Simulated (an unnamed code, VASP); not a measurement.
## Ti3H2: VASP beside the unnamed code

```
CELL_PARAMETERS angstrom
3.43252 0.00000 0.00000
-1.71626 2.97265 0.00000
0.00000 0.00000 5.34044
ATOMIC_POSITIONS crystal
Ti 0.00000 0.00000 0.00000
Ti 0.33333 0.66667 0.64500
Ti 0.66667 0.33333 0.35500
H 0.33333 0.66667 0.24500
H 0.66667 0.33333 0.75500
```

Alike in both runs: task relaxation of cell and atoms; functional r2SCAN; k mesh 6 × 6 × 4; occupations gaussian, width 0.1 eV; no spin polarisation.

```csv
,VASP,unnamed code
version,VASP 6.6.1,unnamed code
potentials or method,"VASP PAW PBE potentials, release 64 (Ti_sv, H)","scalar-relativistic, plane waves, PAW"
plane-wave cutoff (eV),600,500
valence electrons in the cell,38,38
```

```tsv
	VASP	unnamed code	unnamed code less VASP
gap on the k mesh at the Fermi level, each at its own relaxed structure (eV)	none	none	-
relaxed volume (Å³/atom)	10.79	10.74	-0.053
relaxed length of the cell vector where the two differ most in proportion (Å)	2.939	2.929	-0.0100
```

VASP's potentials were made for PBE, not for r2SCAN. A gap of «none» marks a metal or a gap that the smearing closes.

Cost of the runs:

|  | VASP | unnamed code |
| --- | --- | --- |
| wall time | not given | 97 s |
| run on | 1 core | 1 thread |
| processor | AMD EPYC 9R45 (Zen 5) | Arm Neoverse V2 |
| launch command | `mpirun -np 1 vasp_std > vasp.out` | `dft run input.yaml --threads 1 --pin off --max-ram 2560MiB --backend cpu --events-out ev --progress --plain --runs-dir out` |

Each time is that of a single run on a host shared with other jobs, which can slow it. The unnamed code's time covers its whole relaxation, of 16 steps. The unnamed code was a development build.
